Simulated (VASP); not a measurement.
Crystal: In3PN2.

```
In P N
1.0
     6.17523    0.00000    0.00000
    -3.08761    5.34790    0.00000
     0.00000    0.00000    3.39140
In P N
3 1 2
Direct
  0.00000 0.50000 0.50000
  0.50000 0.00000 0.50000
  0.50000 0.50000 0.50000
  0.00000 0.00000 0.00000
  0.66667 0.33333 0.00000
  0.33333 0.66667 0.00000
```

The cell was generated, and may not be a known phase.

```yaml
Program: VASP 6.6.1
Task: relaxation of cell and atoms
Functional: PBE
Potentials_or_basis: VASP PAW PBE potentials, release 64 (In_d, P, N)
Cutoff: 600 eV
k_mesh: 2 × 2 × 4
Occupations: gaussian, width 0.15 eV
Spin: no spin polarisation
```

At the start: pressure -7.0 GPa; volume 18.67 Å³/atom.

Task: Where does the relaxation end?

Result: Over 5 steps the energy falls by 103.3 meV/atom and the volume is 17.24 Å³/atom (-7.6 %); space group P6/mmm (No. 191, to 0.1 Å) before and after.

Step by step:
| step | energy change (eV) | largest force (eV/Å) | pressure (GPa) | volume (Å³) |
| --- | --- | --- | --- | --- |
| 1 | 0.0000 | 0.0000 | -7.05 | 112.00 |
| 2 | -0.5320 | 0.0000 | 4.96 | 98.82 |
| 3 | -0.6139 | 0.0000 | 0.98 | 101.97 |
| 4 | -0.6137 | 0.0000 | 0.76 | 102.16 |
| 5 | -0.6201 | 0.0000 | -0.27 | 103.44 |

Final structure:
```yaml
crystal:
  lattice:
    - [6.19444, 0.00000, 0.00000]
    - [-3.09722, 5.36454, 0.00000]
    - [0.00000, 0.00000, 3.11278]
  atoms:
    - { symbol: In, position: [0.00000, 0.50000, 0.50000] }
    - { symbol: In, position: [0.50000, 0.00000, 0.50000] }
    - { symbol: In, position: [0.50000, 0.50000, 0.50000] }
    - { symbol: P, position: [0.00000, 0.00000, 0.00000] }
    - { symbol: N, position: [0.66667, 0.33333, 0.00000] }
    - { symbol: N, position: [0.33333, 0.66667, 0.00000] }
```

Caveat: the k points lie up to 0.59 Å⁻¹ apart in the final cell.

The PBE cell relaxation behind this (6 atoms in its input) took 3.2 min of wall time on one MPI rank of Intel Xeon 8481C. Launch command: `mpirun -np 1 vasp_std > vasp.out`. The host was shared with other jobs.
